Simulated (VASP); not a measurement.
# Si2Ag in VASP: a series of runs

The runs below take Si2Ag through single point, with PBE.

Program: VASP 6.6.1. These are calculated values, not measurements. Logs are shortened: lines on timing, memory, paths and dates and some standing lists are left out, and cuts for length are marked.

## 1. The cell of the first run

The typed cell holds 12 atoms: a = 4.406 Å, b = 5.823 Å, c = 11.646 Å, α = 90.01°, β = 90.00°, γ = 90.00°.

## 2. Single point, PBE

Contents of INCAR:

```
PREC = Accurate
ENCUT = 520
EDIFF = 1E-6
ISMEAR = 0
SIGMA = 0.2
LREAL = F
LASPH = T
NELM = 80
ALGO = Normal
ISIF = 2
LWAVE = F
LCHARG = F
GGA = PE
NBANDS = 50
```

Contents of KPOINTS:

```
Automatic mesh
0
Gamma
  6 4 2
```

Contents of POSCAR:

```
Si2Ag
1.0
    0.0000000000      0.0000000000      4.4055217415
    4.1171455300     -4.1180927490      0.0000000000
    8.2342910600      8.2361854979      0.0000000000
Si Ag
8 4
Direct
    0.5000000000      0.0000245625      0.1434475854
    0.5000000000      0.0000245625      0.6434475854
    0.5000000000      0.9999754375      0.3565524146
    0.5000000000      0.9999754375      0.8565524146
    0.5000000000      0.2868951708      0.0000122812
    0.5000000000      0.2868951708      0.5000122812
    0.5000000000      0.7131048292      0.4999877188
    0.5000000000      0.7131048292      0.9999877188
    1.0000000000      1.0000000000      0.2500000000
    1.0000000000      1.0000000000      0.7500000000
    1.0000000000      0.5000000000      1.0000000000
    1.0000000000      0.5000000000      0.5000000000
```

Potentials or basis: VASP PAW PBE potentials, release 64 (Si, Ag).

The run is started by

```sh
$ cat potpaw_PBE.64/Si/POTCAR potpaw_PBE.64/Ag/POTCAR > POTCAR
$ mpirun -np 1 vasp_std > vasp.out
```

OUTCAR:

```text
PREC = Accurate
   ENCUT = 520
   EDIFF = 1E-6
   ISMEAR = 0
   LREAL = F
   LASPH = T
   NELM = 80
   ISIF = 2
   GGA = PE

 ion  position               nearest neighbor table
   1  0.500  0.000  0.143-   8 2.36   5 2.36   3 2.48   9 2.53   9 2.53
   2  0.500  0.000  0.643-   7 2.36   6 2.36   4 2.48  10 2.53  10 2.53
   3  0.500  1.000  0.357-   6 2.36   7 2.36   1 2.48   9 2.53   9 2.53
   4  0.500  1.000  0.857-   5 2.36   8 2.36   2 2.48  10 2.53  10 2.53
   5  0.500  0.287  0.000-   4 2.36   1 2.36   8 2.48  11 2.53  11 2.53
   6  0.500  0.287  0.500-   3 2.36   2 2.36   7 2.48  12 2.53  12 2.53
   7  0.500  0.713  0.500-   2 2.36   3 2.36   6 2.48  12 2.53  12 2.53
   8  0.500  0.713  1.000-   1 2.36   4 2.36   5 2.48  11 2.53  11 2.53
   9  0.000  0.000  0.250-   1 2.53   3 2.53   1 2.53   3 2.53
  10  0.000  0.000  0.750-   2 2.53   4 2.53   2 2.53   4 2.53
  11  0.000  0.500  0.000-   5 2.53   8 2.53   5 2.53   8 2.53
  12  0.000  0.500  0.500-   6 2.53   7 2.53   6 2.53   7 2.53

  LATTYP: Found a simple monoclinic cell.
 ALAT       =     5.8231928703
 B/A-ratio  =     0.7565474542
 C/A-ratio  =     2.0000000000
 COS(beta)  =    -0.0002300405

  Lattice vectors:

 A1 = (   4.1171455300,  -4.1180927490,   0.0000000000)
 A2 = (   0.0000000000,   0.0000000000,  -4.4055217415)
 A3 = (   8.2342910600,   8.2361854979,   0.0000000000)

Analysis of symmetry for initial positions (statically):
=====================================================================
 Subroutine PRICEL returns following result:

  LATTYP: Found a base centered orthorhombic cell.
 ALAT       =     8.2342910600
 B/A-ratio  =     1.0002300669
 C/A-ratio  =     0.5350213770

  Lattice vectors:

 A1 = (   4.1171455300,  -4.1180927490,   0.0000000000)
 A2 = (   4.1171455300,   4.1180927489,   0.0000000000)
 A3 = (   0.0000000000,   0.0000000000,   4.4055217415)

   2 primitive cells build up your supercell.

 Routine SETGRP: Setting up the symmetry group for a
 simple monoclinic supercell.

 Subroutine GETGRP returns: Found  4 space group operations
 (whereof  4 operations were pure point group operations)
 out of a pool of  4 trial point group operations.

The static configuration has the point symmetry C_2h.

Analysis of symmetry for dynamics (positions and initial velocities):
=====================================================================
 Subroutine PRICEL returns following result:

  LATTYP: Found a base centered orthorhombic cell.
 ALAT       =     8.2342910600
 B/A-ratio  =     1.0002300669
 C/A-ratio  =     0.5350213770

  Lattice vectors:

 A1 = (   4.1171455300,  -4.1180927490,   0.0000000000)
 A2 = (   4.1171455300,   4.1180927489,   0.0000000000)
 A3 = (   0.0000000000,   0.0000000000,   4.4055217415)

   2 primitive cells build up your supercell.

 Routine SETGRP: Setting up the symmetry group for a
 simple monoclinic supercell.

 Subroutine GETGRP returns: Found  4 space group operations
 (whereof  4 operations were pure point group operations)
 out of a pool of  4 trial point group operations.

The dynamic configuration has the point symmetry C_2h.

 Subroutine INISYM returns: Found  4 space group operations
 (whereof  4 operations are pure point group operations),
 and found     2 'primitive' translations

----------------------------------------------------------------------------------------

                                     Primitive cell

  volume of cell :     149.3894

  direct lattice vectors                    reciprocal lattice vectors
     4.117145530 -4.118092749  0.000000000     0.121443363 -0.121415430  0.000000000
     4.117145530  4.118092749  0.000000000     0.121443363  0.121415430  0.000000000
     0.000000000  0.000000000  4.405521742     0.000000000  0.000000000  0.226987871

  length of vectors
     5.823192870  5.823192870  4.405521742     0.171727100  0.171727100  0.226987871

  position of ions in fractional coordinates (direct lattice)
     0.000024563  0.286895171  0.500000000
     0.999975437  0.713104829  0.500000000
     0.286895171  0.000024562  0.500000000
     0.713104829  0.999975438  0.500000000
     0.000000000  0.500000000  0.000000000
     0.500000000  0.000000000  0.000000000

  ion indices of the primitive-cell ions
   primitive index   ion index
                 1           1
                 2           3
                 3           5
                 4           8
                 5           9
                 6          11

----------------------------------------------------------------------------------------

 KPOINTS: Automatic mesh

Automatic generation of k-mesh.
 Grid dimensions read from file:
 generate k-points for:    6    4    2

 Generating k-lattice:

  Cartesian coordinates                     Fractional coordinates (reciprocal lattice)
     0.000000000  0.000000000  0.037831312     0.166666667  0.000000000  0.000000000
     0.030360841 -0.030353857  0.000000000     0.000000000  0.250000000  0.000000000
     0.030360841  0.030353857  0.000000000     0.000000000  0.000000000  0.500000000

  Length of vectors
     0.037831312  0.042931775  0.042931775

  Shift w.r.t. Gamma in fractional coordinates (k-lattice)
     0.000000000  0.000000000  0.000000000

 -----------------------------------------------------------------------------
|                                                                             |
|           W    W    AA    RRRRR   N    N  II  N    N   GGGG   !!!           |
|           W    W   A  A   R    R  NN   N  II  NN   N  G    G  !!!           |
|           W    W  A    A  R    R  N N  N  II  N N  N  G       !!!           |
|           W WW W  AAAAAA  RRRRR   N  N N  II  N  N N  G  GGG   !            |
|           WW  WW  A    A  R   R   N   NN  II  N   NN  G    G                |
|           W    W  A    A  R    R  N    N  II  N    N   GGGG   !!!           |
|                                                                             |
|     Your reciprocal lattice and k-lattice belong to different lattice       |
|     classes:                                                                |
|                                                                             |
|        The reciprocal lattice is simple monoclinic,                         |
|        whereas your k-lattice is base centered orthorhombic.                |
|                                                                             |
|     Results are often still useful ...                                      |
|                                                                             |
 -----------------------------------------------------------------------------

 Subroutine IBZKPT returns following result:
 ===========================================

 Found     24 irreducible k-points:

 Following reciprocal coordinates:
            Coordinates               Weight
  0.000000  0.000000  0.000000      1.000000
  0.166667  0.000000  0.000000      2.000000
  0.333333  0.000000  0.000000      2.000000
  0.500000  0.000000  0.000000      1.000000
  0.000000  0.250000 -0.000000      2.000000
  0.166667  0.250000 -0.000000      4.000000
[... 16 lines left out ...]
  0.333333  0.500000  0.500000      2.000000
  0.500000  0.500000  0.500000      1.000000
   k-points           NKPTS =     24   k-points in BZ     NKDIM =     24   number of bands    NBANDS=     50
   number of dos      NEDOS =    301   number of ions     NIONS =     12
   total plane-waves  NPLWV = 155520
   dimension x,y,z NGX =    36 NGY =   48 NGZ =   90
   dimension x,y,z NGXF=    72 NGYF=   96 NGZF=  180
   ions per type =               8   4
   NGX,Y,Z   is equivalent  to a cutoff of  13.58, 13.70, 12.85 a.u.
   NGXF,Y,Z  is equivalent  to a cutoff of  27.17, 27.41, 25.69 a.u.
 SYSTEM =  unknown system
   PREC   = accura    normal or accurate (medium, high low for compatibility)
   ISTART =      0    job   : 0-new  1-cont  2-samecut
   ICHARG =      2    charge: 1-file 2-atom 10-const
   ISPIN  =      1    spin polarized calculation?
   LNONCOLLINEAR =      F non collinear calculations
   LSORBIT =      F    spin-orbit coupling
   LASPH  =      T    aspherical Exc in radial PAW
   ENCUT  =  520.0 eV  38.22 Ry    6.18 a.u.   8.19 10.83 21.65*2*pi/ulx,y,z
   NELM   =     80;   NELMIN=  2; NELMDL= -5     # of ELM steps
   EDIFF  = 0.1E-05   stopping-criterion for ELM
   LREAL  =      F    real-space projection
   EDIFFG = 0.1E-04   stopping-criterion for IOM
   NSW    =      0    number of steps for IOM
   IBRION =     -1    ionic relax: 0-MD 1-quasi-New 2-CG
   NFREE  =      0    steps in history (QN), initial steepest desc. (CG)
   ISIF   =      2    stress and relaxation
   ISYM   =      2    0-nonsym 1-usesym 2-fastsym
   POTIM  = 0.5000    time-step for ionic-motion
   TEBEG  =    0.0;   TEEND  =   0.0 temperature during run
   PSTRESS=    0.0 pullay stress
   NELECT =      76.0000    total number of electrons
   NUPDOWN=      -1.0000    fix difference up-down
   EMIN   =  10.00;   EMAX   =-10.00  energy-range for DOS
   EFERMI =   0.00;   METHOD = LEGACY
   ISMEAR =     0;   SIGMA  =   0.20  broadening in eV -4-tet -1-fermi 0-gaus
   EFERMI_NEDOS =   21; number of points for ismear=-14 and -15
   IALGO  =     38    algorithm
   IMIX   =      4    mixing-type and parameters
     AMIX     =   0.40;   BMIX     =  1.00
     AMIX_MAG =   1.60;   BMIX_MAG =  1.00
  volume/ion in A,a.u.               =      24.90       168.02
  Fermi-wavevector in a.u.,A,eV,Ry     =   1.037280  1.960176 14.639195  1.075950
  Thomas-Fermi vector in A             =   2.171711
   LORBIT       =      0    0 simple, 1 ext, 2 COOP (PROOUT), +10 PAW based schemes
   GGA     = PE    functional components
   LHFCALC =     F    Hartree Fock is set to
   AEXX    =    0.0000 exact exchange contribution
   IVDW    =     0    specifies the selected vdW correction
   LEPSILON=     F    determine dielectric tensor
   LRPA    =     F    only Hartree local field effects (RPA)
 non-spin polarized calculation
 Gauss-broadening in eV      SIGMA  =   0.20
  energy-cutoff  :      520.00
  volume of cell :      298.78
 maximum number of plane-waves:      8120
 NGX is ok and might be reduce to    36

 number of electron      76.0000016 magnetization

 Free energy of the ion-electron system (eV)
  ---------------------------------------------------
  ext. energy  EPLUGINS =         0.00000000
  ---------------------------------------------------
  free energy    TOTEN  =       -49.62305801 eV

  energy without entropy =      -49.51710645  energy(sigma->0) =      -49.57008223

 E-fermi :   4.3952     XC(G=0):  -8.6962

 val. band max:        4.3752269699   @ k =   0.3333   0.0000   0.5000
 cond. band min:       4.4135986026   @ k =   0.3333   0.0000   0.0000
 fundamental gap:      0.0383716327
 Fermi energy:         4.3951984984

 k-point     1 :       0.0000    0.0000    0.0000
  band No.  band energies     occupation
      1      -7.1292      2.00000
      2      -6.6366      2.00000
      3      -5.6012      2.00000
      4      -4.5908      2.00000
      5      -3.2435      2.00000
      6      -2.4626      2.00000
[... 42 lines left out ...]
     49       7.8091      0.00000
     50       7.9778      0.00000

 k-point     2 :       0.1667    0.0000    0.0000
  band No.  band energies     occupation
      1      -7.0062      2.00000
      2      -6.5358      2.00000
      3      -5.4209      2.00000
      4      -4.3603      2.00000
      5      -3.1403      2.00000
      6      -2.7263      2.00000
[... 1158 lines left out ...]
 k-point    24 :       0.5000    0.5000    0.5000
  band No.  band energies     occupation
      1      -6.0154      2.00000
      2      -6.0154      2.00000
      3      -4.6514      2.00000
      4      -4.6514      2.00000
      5      -3.9492      2.00000
      6      -3.9492      2.00000
[... 42 lines left out ...]
     49       8.7539      0.00000
     50       8.7539      0.00000

------------------------ aborting loop because EDIFF is reached ----------------------------------------

  FORCE on cell =-STRESS in cart. coord.  units (eV):
  Direction    XX          YY          ZZ          XY          YZ          ZX
  --------------------------------------------------------------------------------------
  -------------------------------------------------------------------------------------
  Total       -0.0681849     -0.0739550     -0.3044560      0.0000879      0.0000000      0.0000000
  in kB       -0.3656361     -0.3965780     -1.6326212      0.0004716      0.0000000      0.0000000
  external PRESSURE =      -0.7982784 kB  Pullay stress =       0.0000000 kB

 VOLUME and BASIS-vectors are now :
 -----------------------------------------------------------------------------
  energy-cutoff  :      520.00
  volume of cell :      298.78
      direct lattice vectors                 reciprocal lattice vectors
     0.000000000  0.000000000  4.405521742     0.000000000  0.000000000  0.226987871
     4.117145530 -4.118092749  0.000000000     0.121443363 -0.121415430  0.000000000
     8.234291060  8.236185498  0.000000000     0.060721682  0.060707715  0.000000000

 POSITION                                       TOTAL-FORCE (eV/Angst)
 -----------------------------------------------------------------------------------
      1.18129      1.18136      2.20276        -0.000884     -0.001424      0.000000
      5.29844      5.29945      2.20276        -0.000884     -0.001424      0.000000
      7.05300     -1.18136      2.20276         0.000884      0.001424      0.000000
     11.17015      2.93673      2.20276         0.000884      0.001424      0.000000
      1.18129     -1.18136      2.20276        -0.000859      0.001399     -0.000000
      5.29844      2.93673      2.20276        -0.000859      0.001399      0.000000
      7.05300      1.18136      2.20276         0.000859     -0.001399      0.000000
     11.17015      5.29945      2.20276         0.000859     -0.001399     -0.000000
      2.05857      2.05905      0.00000        -0.000000      0.000000     -0.000000
      6.17572      6.17714      0.00000        -0.000000      0.000000     -0.000000
      2.05857     -2.05905      0.00000        -0.000000     -0.000000     -0.000000
      6.17572      2.05905      0.00000        -0.000000      0.000000     -0.000000
 -----------------------------------------------------------------------------------
    total drift:                                0.000000     -0.000000      0.000000

  FREE ENERGIE OF THE ION-ELECTRON SYSTEM (eV)
  ---------------------------------------------------
  free  energy   TOTEN  =       -49.6230580099 eV

  energy  without entropy=      -49.5171064478  energy(sigma->0) =      -49.57008223
```

Run time: 6.9 min. Hardware: 1 thread of Intel Xeon Platinum 8488C (Sapphire Rapids), shared host; peak memory 0.54 GiB.

What came out:

| Property | Result |
| --- | --- |
| Free energy | -49.6231 eV |
| Pressure | -0.1 GPa |
| Band gap on the k mesh | zero (bands 38 and 39 overlap by 1.00 eV) |

Levels at points of the mesh, in eV from the Fermi level:
| k point | band 36 | band 37 | band 38 | band 39 | band 40 | band 41 |
| --- | --- | --- | --- | --- | --- | --- |
| (0.00, 0.00, 0.00) | -0.74 | -0.12 | 0.10 | 0.11 | 0.34 | 1.18 |
| (0.50, 0.00, 0.00) | -1.94 | -0.94 | -0.93 | -0.60 | -0.22 | 0.98 |
| (0.00, 0.50, 0.00) | -1.32 | -1.32 | -0.74 | 0.05 | 0.29 | 0.34 |
| (0.50, 0.50, 0.00) | -2.33 | -2.29 | -0.60 | -0.22 | 0.61 | 0.90 |
| (0.00, 0.00, 0.50) | -0.60 | -0.22 | -0.22 | 1.34 | 1.34 | 1.41 |
| (0.50, 0.00, 0.50) | -2.18 | -0.78 | -0.78 | -0.46 | -0.46 | 1.39 |
| (0.00, 0.50, 0.50) | -1.32 | -0.80 | -0.80 | 1.10 | 1.10 | 1.11 |
| (0.50, 0.50, 0.50) | -2.33 | -2.07 | -2.07 | 0.98 | 0.98 | 1.39 |

## 3. Single point, PBE

Contents of INCAR:

```
SYSTEM = Si2Ag
  PREC = Accurate
  ENCUT = 520
  EDIFF = 1E-7
  ISMEAR = 0
  SIGMA = 0.2
  LREAL = .FALSE.
  LASPH = .TRUE.
  NELM = 60
  ALGO = Normal
  ISIF = 2
  LWAVE = .FALSE.
  LCHARG = .TRUE.
  GGA = PE
  LELF = .TRUE.
  LVHAR = .TRUE.
  NBANDS = 50
```

Contents of KPOINTS:

```
Automatic mesh
0
G
  6 4 2
  0 0 0
```

Contents of POSCAR:

```
Si2Ag
1.0
   -0.0672437387     -0.0094460225      4.3974180626
    4.1119720039     -4.1371823398     -0.0536348143
    8.2077751950      8.2593042972     -0.1408815328
Si Ag
8 4
Direct
    0.4914791356      0.0022251532      0.1431958367
    0.4919945887     -0.0010391401      0.6432139819
    0.5069697080      0.9973401103      0.3567724992
    0.5083179927      1.0014491220      0.8567990630
    0.4930408318      0.2886573617      0.0003672960
    0.4956554263      0.2846174620      0.5002953727
    0.5076188054      0.7113639104      0.4998231056
    0.5049508971      0.7153866533      0.9995343275
    0.9992359684      0.9996500634      0.2499865801
    1.0001449426      1.0003436899      0.7499715399
    0.9989829461      0.5019422119      0.9998452203
    1.0016087574      0.4980634022      0.5001951773
```

Potentials or basis: VASP PAW PBE potentials, release 64 (Si, Ag).

The run is started by

```sh
$ cat potpaw_PBE.64/Si/POTCAR potpaw_PBE.64/Ag/POTCAR > POTCAR
$ mpirun -np 1 vasp_std > vasp.out
```

It took 9.4 min on 1 thread of Intel Xeon Platinum 8488C (Sapphire Rapids), shared host; peak memory 0.55 GiB.

The run converged. Its results:

```yaml
Free_energy: -49.6232 eV
Pressure: -0.1 GPa
Largest_force: 0.007 eV/Å
Band_gap_on_the_k_mesh: zero (bands 38 and 39 overlap by 1.00 eV)
```

Forces in eV/Å, atoms in the order of the input:
```
Si   0.002  0.002 -0.001
Si   0.004  0.002  0.000
Si  -0.001 -0.002  0.002
Si  -0.006 -0.002 -0.001
Si   0.003 -0.003 -0.002
Si   0.005 -0.004 -0.003
Si  -0.004  0.001  0.001
Si  -0.004  0.005  0.002
Ag   0.000 -0.001  0.000
Ag   0.001  0.002  0.001
Ag   0.000  0.002  0.001
Ag   0.000 -0.002  0.000
```

Stress tensor (GPa, compression positive):
```
-0.09  0.03  0.00
 0.03 -0.11  0.00
 0.00  0.00  0.05
```

Levels at points of the mesh, in eV from the Fermi level:
```
           k point  band 34  band 35  band 36  band 37  band 38  band 39  band 40  band 41  band 42  band 43
(0.00, 0.00, 0.00)    -1.75    -1.32    -0.72    -0.12     0.08     0.15     0.35     1.22     1.88     2.37
(0.50, 0.00, 0.00)    -2.29    -2.03    -1.94    -0.95    -0.92    -0.60    -0.23     0.99     1.66     1.79
(0.00, 0.50, 0.00)    -1.64    -1.31    -1.30    -1.29    -0.76     0.06     0.30     0.35     1.87     1.92
(0.50, 0.50, 0.00)    -2.39    -2.33    -2.31    -2.27    -0.60    -0.22     0.60     0.91     0.97     1.48
(0.00, 0.00, 0.50)    -2.41    -0.59    -0.59    -0.21    -0.21     1.34     1.34     1.44     1.44     1.92
(0.50, 0.00, 0.50)    -2.76    -2.17    -2.17    -0.78    -0.78    -0.46    -0.46     1.40     1.40     2.63
(0.00, 0.50, 0.50)    -1.62    -1.31    -1.31    -0.81    -0.81     1.05     1.06     1.13     1.14     1.48
(0.50, 0.50, 0.50)    -2.45    -2.33    -2.33    -2.06    -2.05     0.97     0.97     1.39     1.39     1.54
```

The gap in the log of VASP goes by the Fermi energy; the results here count the filled bands.